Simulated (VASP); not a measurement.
Set up this calculation in VASP 6.6.1, as the native input.

```
Task                   : single point
Functional             : PBE
Potentials or basis    : VASP PAW PBE potentials, release 64 (Ga_d, W_sv)
Cutoff                 : 500 eV
k mesh                 : 6 × 6 × 6
Occupations            : gaussian, width 0.1 eV
Spin                   : no spin polarisation
Dipole correction      : no
Further INCAR settings : ALGO = Normal; EDIFF = 1e-06; NBANDS = 20
```

The structure of GaW lies in POSCAR:

```
GaW
1.0
    3.4389123700      0.0000000000      0.0000000000
    0.0000000000      3.4389123700      0.0000000000
    0.0000000000      0.0000000000      3.4389123700
Ga W
1 1
Direct
    0.5000000000      0.5000000000      0.5000000000
    0.0000000000      0.0000000000      0.0000000000
```

The cell was generated, and may not be a known phase.

The input as run:

INCAR

```
ALGO = Normal
EDIFF = 1E-6
ENCUT = 500
GGA = PE
GGA_COMPAT = False
ISIF = 2
ISMEAR = 0
LASPH = True
LCHARG = False
LREAL = False
LWAVE = False
NBANDS = 20
NELM = 120
PREC = Accurate
SIGMA = 0.1
```

KPOINTS

```
k-points
0
Gamma
  6 6 6
```

Potentials or basis: VASP PAW PBE potentials, release 64 (Ga_d, W_sv).

Command:

```sh
$ cat potpaw_PBE.64/Ga_d/POTCAR potpaw_PBE.64/W_sv/POTCAR > POTCAR
$ mpirun -np 1 vasp_std > vasp.out
```

Results of the run:

The pressure is -28.8 GPa and the band gap on the k mesh is zero (an odd number of electrons rules out a gap without spin polarisation).

Caveat: the cell stands under tension; spin-orbit coupling is left out, which moves the levels of the heavy elements.

It took 26 s on 1 thread of Intel Xeon 8481C, on a shared host, peak memory 0.16 GiB.
